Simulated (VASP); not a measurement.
Set up this calculation in VASP 6.6.1, as the native input.

```yaml
Task: single point
Functional: r2SCAN
Potentials_or_basis: VASP PAW PBE potentials, release 64 (B, P)
Cutoff: 550 eV
k_mesh: 16 × 16 × 16
Occupations: fermi-dirac, width 0.08 eV
Spin: no spin polarisation
Dipole_correction: no
Further_INCAR_settings: ALGO = Normal; EDIFF = 1e-06; NBANDS = 11
```

The system is BP (zincblende type).

```
CELL_PARAMETERS angstrom
0.00000 2.03293 2.03293
2.03293 0.00000 2.03293
2.03293 2.03293 0.00000
ATOMIC_POSITIONS crystal
B 0.00000 0.00000 0.00000
P 0.25000 0.25000 0.25000
```

The input as run:

POSCAR

```
BP
1.0
    0.0000000000      2.0329347817      2.0329347817
    2.0329347817      0.0000000000      2.0329347817
    2.0329347817      2.0329347817      0.0000000000
B P
1 1
Direct
    0.0000000000      0.0000000000      0.0000000000
    0.2500000000      0.2500000000      0.2500000000
```

INCAR.step1

```
SYSTEM = BP
PREC     = Accurate       ! precision mode
ENCUT    = 550            ! plane-wave cutoff, eV
ISMEAR   = -1             ! smearing method
SIGMA    = 0.08           ! smearing width, eV
LREAL    = .FALSE.        ! projectors in reciprocal space
LASPH    = .TRUE.         ! aspherical terms in the spheres
NELM     = 120            ! most SCF steps
NBANDS   = 11             ! bands
GGA      = PE             ! functional
ALGO     = Normal         ! electronic algorithm
EDIFF    = 1E-5           ! SCF threshold, eV
LWAVE    = .TRUE.         ! write WAVECAR
LCHARG   = .FALSE.        ! write CHGCAR
GGA_COMPAT= .FALSE.
```

INCAR.step2

```
SYSTEM = BP
PREC     = Accurate       ! precision mode
ENCUT    = 550            ! plane-wave cutoff, eV
EDIFF    = 1E-6           ! SCF threshold, eV
ISMEAR   = -1             ! smearing method
SIGMA    = 0.08           ! smearing width, eV
LREAL    = .FALSE.        ! projectors in reciprocal space
LASPH    = .TRUE.         ! aspherical terms in the spheres
NELM     = 120            ! most SCF steps
ALGO     = Normal         ! electronic algorithm
ISIF     = 2              ! what is computed and relaxed
LWAVE    = .FALSE.        ! write WAVECAR
LCHARG   = .TRUE.         ! write CHGCAR
METAGGA  = R2SCAN         ! meta-GGA
LMIXTAU  = .TRUE.       
LELF     = .TRUE.         ! ELF
LVHAR    = .TRUE.       
NBANDS   = 11             ! bands
ISTART   = 1            
GGA_COMPAT= .FALSE.
```

KPOINTS

```
regular mesh
0
G
  16 16 16
  0 0 0
```

Potentials or basis: VASP PAW PBE potentials, release 64 (B, P).

Launch:

```console
$ cat potpaw_PBE.64/B/POTCAR potpaw_PBE.64/P/POTCAR > POTCAR
$ cp INCAR.step1 INCAR
$ mpirun -np 1 vasp_std > vasp.out
$ cp INCAR.step2 INCAR
$ mpirun -np 1 vasp_std > vasp.out
```

It gave:

```yaml
Pressure: 100.3 GPa
Band_gap_on_the_k_mesh: 0.81 eV (least direct gap 4.50 eV)
```

Caveat: the cell stands under pressure; the PAW data sets were made with another functional, which shifts forces and pressure a little.

Wall time 61 s on 1 thread of Intel Xeon 8481C (shared host), peak memory 0.16 GiB.
